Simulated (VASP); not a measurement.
# P3O2 (P-3m1) in VASP: single point with PBE

Aim: the single point of P3O2 with PBE.

All numbers are computed with VASP 6.6.1; they aren't measurements. Logs are shortened: lines on timing, memory, paths and dates and some standing lists are left out, and cuts for length are marked.

**1. The cell of the first run**

Symmetry: P-3m1, No. 164, trigonal system. Conventional cell: a = 3.054 Å, b = 3.054 Å, c = 10.854 Å, α = 90.00°, β = 90.00°, γ = 120.00°. P (site symmetry -3m) has 6 O at 1.97 Å within 2.6 Å. Within 2.9 Å of P (site symmetry 3m) lie 3 P at 2.19 Å. O (site symmetry 3m) has 3 P at 1.97 Å and 3 O at 2.50 Å within 2.6 Å.

**2. Single point, PBE**

Contents of INCAR:

```
SYSTEM = P3O2
  ALGO = Normal
  EDIFF = 1E-6
  ENCUT = 1340
  GGA = PE
  GGA_COMPAT = .False.
  ISIF = 2
  ISMEAR = 0
  LASPH = .True.
  LCHARG = .False.
  LREAL = .False.
  LWAVE = .False.
  NBANDS = 22
  NELM = 120
  PREC = Accurate
  SIGMA = 0.1
```

Contents of KPOINTS:

```
k-points
0
Gamma
  6 6 4
  0 0 0
```

Contents of POSCAR:

```
P3O2
1.0
    3.0535967321      0.0000000000      0.0000000000
   -1.5267983660      2.6444923429      0.0000000000
    0.0000000000      0.0000000000     10.8535465206
P O
3 2
Direct
    0.0000000000      0.0000000000      0.0000000000
    0.3333333333      0.6666666667      0.5599466768
    0.6666666667      0.3333333333      0.4400533232
    0.3333333333      0.6666666667      0.0813717439
    0.6666666667      0.3333333333      0.9186282561
```

Potentials or basis: VASP PAW PBE potentials, release 64 (P, O_h).

On the command line:

```
cat potpaw_PBE.64/P/POTCAR potpaw_PBE.64/O_h/POTCAR > POTCAR
mpirun -np 1 vasp_std > vasp.out
```

OUTCAR:

```text
SYSTEM = P3O2
   EDIFF = 1E-6
   ENCUT = 1340
   GGA = PE
   ISIF = 2
   ISMEAR = 0
   LASPH = .True.
   LREAL = .False.
   NELM = 120
   PREC = Accurate

 ion  position               nearest neighbor table
   1  0.000  0.000  0.000-   4 1.97   5 1.97   4 1.97   5 1.97   5 1.97   4 1.97
   2  0.333  0.667  0.560-   3 2.19   3 2.19   3 2.19
   3  0.667  0.333  0.440-   2 2.19   2 2.19   2 2.19
   4  0.333  0.667  0.081-   1 1.97   1 1.97   1 1.97
   5  0.667  0.333  0.919-   1 1.97   1 1.97   1 1.97

  LATTYP: Found a hexagonal cell.
 ALAT       =     3.0535967321
 C/A-ratio  =     3.5543483547

  Lattice vectors:

 A1 = (   3.0535967321,   0.0000000000,   0.0000000000)
 A2 = (  -1.5267983660,   2.6444923429,   0.0000000000)
 A3 = (   0.0000000000,   0.0000000000,  10.8535465206)

Analysis of symmetry for initial positions (statically):
=====================================================================
 Subroutine PRICEL returns:
 Original cell was already a primitive cell.

 Routine SETGRP: Setting up the symmetry group for a
 hexagonal supercell.

 Subroutine GETGRP returns: Found 12 space group operations
 (whereof 12 operations were pure point group operations)
 out of a pool of 24 trial point group operations.

The static configuration has the point symmetry D_3d.

Analysis of symmetry for dynamics (positions and initial velocities):
=====================================================================
 Subroutine PRICEL returns:
 Original cell was already a primitive cell.

 Routine SETGRP: Setting up the symmetry group for a
 hexagonal supercell.

 Subroutine GETGRP returns: Found 12 space group operations
 (whereof 12 operations were pure point group operations)
 out of a pool of 24 trial point group operations.

The dynamic configuration has the point symmetry D_3d.

 Subroutine INISYM returns: Found 12 space group operations
 (whereof 12 operations are pure point group operations),
 and found     1 'primitive' translations

----------------------------------------------------------------------------------------

                                     Primitive cell

  volume of cell :      87.6447

  direct lattice vectors                    reciprocal lattice vectors
     3.053596732  0.000000000  0.000000000     0.327482666  0.189072206  0.000000000
    -1.526798366  2.644492343  0.000000000     0.000000000  0.378144411  0.000000000
     0.000000000  0.000000000 10.853546521     0.000000000  0.000000000  0.092135782

  length of vectors
     3.053596732  3.053596732 10.853546521     0.378144411  0.378144411  0.092135782

  position of ions in fractional coordinates (direct lattice)
     0.000000000  0.000000000  0.000000000
     0.333333333  0.666666667  0.559946677
     0.666666667  0.333333333  0.440053323
     0.333333333  0.666666667  0.081371744
     0.666666667  0.333333333  0.918628256

  ion indices of the primitive-cell ions
   primitive index   ion index
                 1           1
                 2           2
                 3           3
                 4           4
                 5           5

----------------------------------------------------------------------------------------

 KPOINTS: k-points

Automatic generation of k-mesh.
 Grid dimensions read from file:
 generate k-points for:    6    6    4

 Generating k-lattice:

  Cartesian coordinates                     Fractional coordinates (reciprocal lattice)
     0.054580444  0.031512034  0.000000000     0.166666667  0.000000000  0.000000000
     0.000000000  0.063024069  0.000000000     0.000000000  0.166666667  0.000000000
     0.000000000  0.000000000  0.023033946     0.000000000  0.000000000  0.250000000

  Length of vectors
     0.063024069  0.063024069  0.023033946

  Shift w.r.t. Gamma in fractional coordinates (k-lattice)
     0.000000000  0.000000000  0.000000000

 Subroutine IBZKPT returns following result:
 ===========================================

 Found     24 irreducible k-points:

 Following reciprocal coordinates:
            Coordinates               Weight
  0.000000  0.000000  0.000000      1.000000
  0.166667  0.000000  0.000000      6.000000
  0.333333  0.000000  0.000000      6.000000
  0.500000  0.000000  0.000000      3.000000
  0.166667  0.166667  0.000000      6.000000
  0.333333  0.166667  0.000000     12.000000
[... 16 lines left out ...]
  0.333333  0.166667  0.500000     12.000000
  0.333333  0.333333  0.500000      2.000000
   k-points           NKPTS =     24   k-points in BZ     NKDIM =     24   number of bands    NBANDS=     22
   number of dos      NEDOS =    301   number of ions     NIONS =      5
   total plane-waves  NPLWV = 181440
   dimension x,y,z NGX =    36 NGY =   36 NGZ =  140
   dimension x,y,z NGXF=    72 NGYF=   72 NGZF=  280
   ions per type =               3   2
   NGX,Y,Z   is equivalent  to a cutoff of  19.60, 19.60, 21.44 a.u.
   NGXF,Y,Z  is equivalent  to a cutoff of  39.20, 39.20, 42.89 a.u.
 SYSTEM =  P3O2
   PREC   = accura    normal or accurate (medium, high low for compatibility)
   ISTART =      0    job   : 0-new  1-cont  2-samecut
   ICHARG =      2    charge: 1-file 2-atom 10-const
   ISPIN  =      1    spin polarized calculation?
   LNONCOLLINEAR =      F non collinear calculations
   LSORBIT =      F    spin-orbit coupling
   LASPH  =      T    aspherical Exc in radial PAW
   ENCUT  = 1340.0 eV  98.49 Ry    9.92 a.u.   9.11  9.11 32.40*2*pi/ulx,y,z
   NELM   =    120;   NELMIN=  2; NELMDL= -5     # of ELM steps
   EDIFF  = 0.1E-05   stopping-criterion for ELM
   LREAL  =      F    real-space projection
   EDIFFG = 0.1E-04   stopping-criterion for IOM
   NSW    =      0    number of steps for IOM
   IBRION =     -1    ionic relax: 0-MD 1-quasi-New 2-CG
   NFREE  =      0    steps in history (QN), initial steepest desc. (CG)
   ISIF   =      2    stress and relaxation
   ISYM   =      2    0-nonsym 1-usesym 2-fastsym
   POTIM  = 0.5000    time-step for ionic-motion
   TEBEG  =    0.0;   TEEND  =   0.0 temperature during run
   PSTRESS=    0.0 pullay stress
   NELECT =      27.0000    total number of electrons
   NUPDOWN=      -1.0000    fix difference up-down
   EMIN   =  10.00;   EMAX   =-10.00  energy-range for DOS
   EFERMI =   0.00;   METHOD = LEGACY
   ISMEAR =     0;   SIGMA  =   0.10  broadening in eV -4-tet -1-fermi 0-gaus
   EFERMI_NEDOS =   21; number of points for ismear=-14 and -15
   IALGO  =     38    algorithm
   IMIX   =      4    mixing-type and parameters
     AMIX     =   0.40;   BMIX     =  1.00
     AMIX_MAG =   1.60;   BMIX_MAG =  1.00
  volume/ion in A,a.u.               =      17.53       118.29
  Fermi-wavevector in a.u.,A,eV,Ry     =   1.105658  2.089391 16.632849  1.222480
  Thomas-Fermi vector in A             =   2.242148
   LORBIT       =      0    0 simple, 1 ext, 2 COOP (PROOUT), +10 PAW based schemes
   GGA     = PE    functional components
   LHFCALC =     F    Hartree Fock is set to
   AEXX    =    0.0000 exact exchange contribution
   IVDW    =     0    specifies the selected vdW correction
   LEPSILON=     F    determine dielectric tensor
   LRPA    =     F    only Hartree local field effects (RPA)
 non-spin polarized calculation
 Gauss-broadening in eV      SIGMA  =   0.10
  energy-cutoff  :     1340.00
  volume of cell :       87.64
 maximum number of plane-waves:      9810
   NGX = 19   NGY = 19   NGZ = 65

 number of electron      27.0000000 magnetization

 Free energy of the ion-electron system (eV)
  ---------------------------------------------------
  ext. energy  EPLUGINS =         0.00000000
  ---------------------------------------------------
  free energy    TOTEN  =       -27.97148703 eV

  energy without entropy =      -27.95630179  energy(sigma->0) =      -27.96389441

 E-fermi :   4.0867     XC(G=0):  -8.7641

 val. band max:        4.0431138416   @ k =   0.0000   0.0000   0.5000
 cond. band min:       4.0880985192   @ k =   0.1667   0.1667   0.5000
 fundamental gap:      0.0449846775
 Fermi energy:         4.0866861496

 k-point     1 :       0.0000    0.0000    0.0000
  band No.  band energies     occupation
      1     -18.4049      2.00000
      2     -15.1414      2.00000
      3     -12.0680      2.00000
      4      -4.2449      2.00000
      5      -3.8132      2.00000
      6      -1.1051      2.00000
[... 14 lines left out ...]
     21       9.2605      0.00000
     22      11.2044      0.00000

 k-point     2 :       0.1667    0.0000    0.0000
  band No.  band energies     occupation
      1     -18.0500      2.00000
      2     -15.0938      2.00000
      3     -11.5372      2.00000
      4      -4.9079      2.00000
      5      -3.7901      2.00000
      6      -2.6895      2.00000
[... 14 lines left out ...]
     21       9.9532      0.00000
     22      11.7815      0.00000

 k-point     3 :       0.3333    0.0000    0.0000
  band No.  band energies     occupation
      1     -17.1113      2.00000
      2     -15.1455      2.00000
      3      -9.9898      2.00000
      4      -7.1300      2.00000
      5      -3.8629      2.00000
      6      -3.7604      2.00000
[... 14 lines left out ...]
     21      10.4798      0.00000
     22      11.3965      0.00000
[... 476 lines left out ...]
 k-point    23 :       0.3333    0.1667    0.5000
  band No.  band energies     occupation
      1     -16.3985      2.00000
      2     -15.3317      2.00000
      3      -8.5491      2.00000
      4      -8.0938      2.00000
      5      -5.1595      2.00000
      6      -4.2690      2.00000
[... 14 lines left out ...]
     21      10.4196      0.00000
     22      12.4553      0.00000

 k-point    24 :       0.3333    0.3333    0.5000
  band No.  band energies     occupation
      1     -15.7056      2.00000
      2     -15.7056      2.00000
      3      -8.6305      2.00000
      4      -6.6027      2.00000
      5      -6.6027      2.00000
      6      -3.9015      2.00000
[... 14 lines left out ...]
     21      11.6119      0.00000
     22      13.0631      0.00000

------------------------ aborting loop because EDIFF is reached ----------------------------------------

  FORCE on cell =-STRESS in cart. coord.  units (eV):
  Direction    XX          YY          ZZ          XY          YZ          ZX
  --------------------------------------------------------------------------------------
  -------------------------------------------------------------------------------------
  Total       -0.1367530     -0.1367530     -0.0557975     -0.0000000      0.0000000      0.0000000
  in kB       -2.4998958     -2.4998958     -1.0199987     -0.0000000      0.0000000      0.0000000
  external PRESSURE =      -2.0065967 kB  Pullay stress =       0.0000000 kB

 VOLUME and BASIS-vectors are now :
 -----------------------------------------------------------------------------
  energy-cutoff  :     1340.00
  volume of cell :       87.64
      direct lattice vectors                 reciprocal lattice vectors
     3.053596732  0.000000000  0.000000000     0.327482666  0.189072206  0.000000000
    -1.526798366  2.644492343  0.000000000     0.000000000  0.378144411  0.000000000
     0.000000000  0.000000000 10.853546521     0.000000000  0.000000000  0.092135782

 POSITION                                       TOTAL-FORCE (eV/Angst)
 -----------------------------------------------------------------------------------
      0.00000      0.00000      0.00000         0.000000      0.000000     -0.000000
     -0.00000      1.76299      6.07741         0.000000      0.000000     -0.066507
      1.52680      0.88150      4.77614         0.000000      0.000000      0.066507
     -0.00000      1.76299      0.88317        -0.000000      0.000000      0.005820
      1.52680      0.88150      9.97037        -0.000000     -0.000000     -0.005820
 -----------------------------------------------------------------------------------
    total drift:                               -0.000000      0.000000     -0.000000

  FREE ENERGIE OF THE ION-ELECTRON SYSTEM (eV)
  ---------------------------------------------------
  free  energy   TOTEN  =       -27.9714870323 eV

  energy  without entropy=      -27.9563017923  energy(sigma->0) =      -27.96389441
```

Run time: 2.8 min. Hardware: 1 thread of AMD EPYC 7R13 (Zen 3), shared host; peak memory 0.48 GiB.

Results:

```yaml
Free_energy: -27.9715 eV
Pressure: -0.2 GPa
Largest_force: 0.067 eV/Å
Band_gap_on_the_k_mesh: zero (an odd number of electrons rules out a gap without spin polarisation)
```

Forces on the atoms (eV/Å):
```
P    0.000  0.000  0.000
P    0.000  0.000 -0.067
P    0.000  0.000  0.067
O    0.000  0.000  0.006
O    0.000  0.000 -0.006
```

Stress tensor (GPa, compression positive):
```
-0.25  0.00  0.00
 0.00 -0.25  0.00
 0.00  0.00 -0.10
```

Levels at points of the mesh, in eV from the Fermi level:
```
           k point  band 12  band 13  band 14  band 15  band 16  band 17
(0.00, 0.00, 0.00)    -1.94    -0.04    -0.04     0.63     3.88     3.88
(0.50, 0.00, 0.00)    -2.82    -2.78    -0.18     1.46     2.04     2.75
(0.00, 0.00, 0.50)    -2.12    -0.04    -0.04     0.64     3.89     3.89
(0.50, 0.00, 0.50)    -2.82    -2.78    -0.18     1.46     2.09     2.69
```

Caveat: the k points lie up to 0.40 Å⁻¹ apart, too coarse for converged energies and pressures of a metal; this functional lacks dispersion, which binds layers or chains, so the pressure and a relaxed spacing across them are unreliable; an odd number of electrons without spin polarisation forces a metal; a magnetic or distorted state may lie lower.

The gap in the log of VASP goes by the Fermi energy; the results here count the filled bands.